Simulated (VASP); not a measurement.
Write the native input for VASP 6.6.1 that does the following.

```
Task                   : single point
Functional             : PBE
Potentials or basis    : VASP PAW PBE potentials, release 64 (Y_sv, N)
Cutoff                 : 600 eV
k mesh                 : 12 × 12 × 10
Occupations            : gaussian, width 0.05 eV
Spin                   : no spin polarisation
Dipole correction      : no
Further INCAR settings : ALGO = Normal; EDIFF = 1e-06; NBANDS = 15
```

The structure of YN lies in POSCAR:

```
YN
1.0
    3.3783409192      0.0000000000      0.0000000000
   -1.6891704596      2.9257290587      0.0000000000
    0.0000000000      0.0000000000      3.0705221564
Y N
1 1
Direct
    0.0000000000      0.0000000000      0.0000000000
    0.6666666667      0.3333333333      0.5000000000
```

These files were run (other wordings do the same):

INCAR

```
ALGO = Normal
EDIFF = 1E-6
ENCUT = 600
GGA = PE
GGA_COMPAT = False
ISIF = 2
ISMEAR = 0
LASPH = True
LCHARG = False
LREAL = False
LWAVE = False
NBANDS = 15
NELM = 120
PREC = Accurate
SIGMA = 0.05
```

KPOINTS

```
k-points
0
Gamma
  12 12 10
```

Potentials or basis: VASP PAW PBE potentials, release 64 (Y_sv, N).

Run with:

```console
$ cat potpaw_PBE.64/Y_sv/POTCAR potpaw_PBE.64/N/POTCAR > POTCAR
$ mpirun -np 1 vasp_std > vasp.out
```

Results of the run:

The pressure is -2.9 GPa. The band gap on the k mesh is 0.09 eV.

Caveat: semilocal functionals underestimate gaps, and a narrow one can read as zero.

Run time: 34 s on 1 thread of Intel(R) Xeon(R) Platinum 8488C (Sapphire Rapids), on a shared host, peak memory 0.22 GiB.
